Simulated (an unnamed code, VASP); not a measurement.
## Sr in VASP and in the unnamed code

File INCAR:

```
SYSTEM = Sr
ALGO = Normal
EDIFF = 1E-6
ENCUT = 520
GGA = CA
ISIF = 2
ISMEAR = -1
LASPH = .True.
LCHARG = .False.
LREAL = .False.
LWAVE = .False.
NBANDS = 22
NELM = 60
PREC = Accurate
SIGMA = 0.1
```

Contents of KPOINTS:

```
k-points
0
Gamma
  6 6 9
  0 0 0
```

Contents of POSCAR:

```
Sr
1.0
    6.8294462679      0.0000000000      0.0000000000
   -3.4147231340      5.9144739618      0.0000000000
    0.0000000000      0.0000000000      4.0584262770
Sr
3
Direct
    0.0000000000      0.0000000000      0.0000000000
    0.3333333333      0.6666666667      0.5000000000
    0.6666666667      0.3333333333      0.5000000000
```

Input for the unnamed code:

```yaml
crystal:
  lattice:
    - [6.8294462679, 0.0, 0.0]
    - [-3.414723134, 5.9144739618, 0.0]
    - [0.0, 0.0, 4.058426277]
  atoms:
    - { symbol: Sr, position: [0.0, 0.0, 0.0] }
    - { symbol: Sr, position: [0.3333333333, 0.6666666667, 0.5] }
    - { symbol: Sr, position: [0.6666666667, 0.3333333333, 0.5] }
hamiltonian:
  xc: lda
  pseudopotentials:
    kind: paw
    paw:
      Sr: "pseudopotentials/Sr.paw"
basis:
  ecutwfc: 420
  fft_grid_basis: typed
kpoints:
  mp_grid: { grid: [6, 6, 9], shift: [0, 0, 0] }
magnetization:
  spin_polarized: false
scf:
  occupations: { method: fermi_dirac, width: 0.1 }
  lower_state_search: "off"
output:
  stress: true
  write_density: true
  write_potential: true
  elf: true
  volumetric_format: npy
```

Alike in both runs: task single point; functional LDA; k mesh 6 × 6 × 9; occupations fermi-dirac, width 0.1 eV; no spin polarisation.

|  | VASP | unnamed code |
| --- | --- | --- |
| version | VASP 6.6.1 | unnamed code |
| potentials or method | VASP PAW LDA potentials, release 64 (Sr_sv) | plane waves (420 eV) with PAW, scalar-relativistic |
| plane-wave cutoff (eV) | 520 | 420 |
| valence electrons in the cell | 30 | 30 |

|  | VASP | unnamed code | unnamed code less VASP |
| --- | --- | --- | --- |
| pressure (GPa) | -1.2 | -1.2 | +0.01 |
| traceless stress, the component that is largest in VASP (GPa) | 0.09 | 0.09 | +0.004 |

The unnamed code warns that its potentials were made for another functional, while VASP's fit it. LDA's correlation is that of Perdew and Zunger in VASP and of Perdew and Wang (1992) in the unnamed code.

Cost of the runs:

- unnamed code: 4.9 s of wall time on 2 threads of an Arm Neoverse V2.

Each run was timed once on a shared host, so it is rough. A run may also have computed things that aren't shown. The unnamed code was a development build.
